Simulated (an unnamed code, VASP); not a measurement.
**Two plane-wave programs on AgCl4**

```
Ag Cl
1.0
     4.15851    0.00000    0.00000
     0.00000    4.15851    0.00000
     0.00000    0.00000    7.95864
Ag Cl
1 4
Cartesian
  0.0000 0.0000 0.0000
  2.0793 0.0000 1.7876
  0.0000 2.0793 6.1710
  2.0793 0.0000 6.1710
  0.0000 2.0793 1.7876
```

Change from the starting cell: ordered vacancies on the cation sites of fluorite (P4/mmm, No. 123).

Alike in both runs: functional PBE; k mesh 8 × 8 × 6; occupations gaussian, width 0.1 eV; no spin polarisation.

The unnamed code relaxed the structure, and its values are those at the end. VASP's run is a single point on that final structure, the one shown.

|  | VASP | unnamed code |
| --- | --- | --- |
| version | VASP 6.6.1 | unnamed code |
| potentials or method | VASP PAW PBE potentials, release 64 (Ag, Cl) | scalar-relativistic, plane waves, PAW |
| plane-wave cutoff (eV) | 520 | 420 |
| valence electrons in the cell | 39 | 47 |

The unnamed code gave:

```
gap on the k mesh at the Fermi level (eV) : none
pressure (GPa)                            : 0.0
```

Problem. Estimate VASP's values.

Solution. gap on the k mesh at the Fermi level (eV): none; pressure (GPa): -0.1.

A gap of «none» marks a metal or a gap that the smearing closes. VASP's potentials hold 39 valence electrons a cell and the unnamed code's 47, so a difference there can come from the potentials and not from the codes.

How long it took:

- unnamed code: 6.1 min of wall time on 1 thread of an Arm Neoverse N1, started by `dft run input.yaml --threads 1 --pin off --max-ram 2048MiB --backend cpu --events-out ev --progress --plain --runs-dir out`.

Each time is that of a single run on a host shared with other jobs, which can slow it. The unnamed code's time covers its whole relaxation, of 15 steps. The unnamed code was a development build. These times show the scale of the cost.
